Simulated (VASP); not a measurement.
## InP: single point with PBE

The system is InP.

```
CELL_PARAMETERS angstrom
0.00000 2.93450 2.93450
2.93450 0.00000 2.93450
2.93450 2.93450 0.00000
ATOMIC_POSITIONS crystal
In 0.00000 0.00000 0.00000
P 0.25000 0.25000 0.25000
```

| Quantity | Value |
| --- | --- |
| Program | VASP 6.6.1 |
| Task | single point |
| Functional | PBE |
| Potentials or basis | VASP PAW PBE potentials, release 64 (In_d, P) |
| Cutoff | 500 eV |
| k mesh | 6 × 6 × 6 |
| Occupations | gaussian, width 0.1 eV |
| Spin | no spin polarisation |

* Pressure: 3.0 GPa
* Band gap on the k mesh: 0.69 eV

Levels at points of the mesh, in eV from the valence-band top:
| k point | band 6 | band 7 | band 8 | band 9 | band 10 | band 11 | band 12 | band 13 |
| --- | --- | --- | --- | --- | --- | --- | --- | --- |
| (0.00, 0.00, 0.00) | -11.49 | 0.00 | 0.00 | 0.00 | 0.69 | 4.09 | 4.09 | 4.09 |
| (0.50, 0.00, 0.00) | -9.78 | -5.71 | -0.97 | -0.97 | 1.49 | 4.81 | 4.81 | 7.09 |
| (0.50, 0.50, 0.00) | -9.13 | -5.73 | -2.31 | -2.31 | 1.77 | 2.27 | 9.19 | 9.57 |

Wall time 13 s on 1 thread of Intel Xeon 8481C (shared host), peak memory 0.16 GiB.

Caveat: semilocal functionals underestimate gaps, and a narrow one can read as zero; spin-orbit coupling is left out, which moves the levels of the heavy elements.
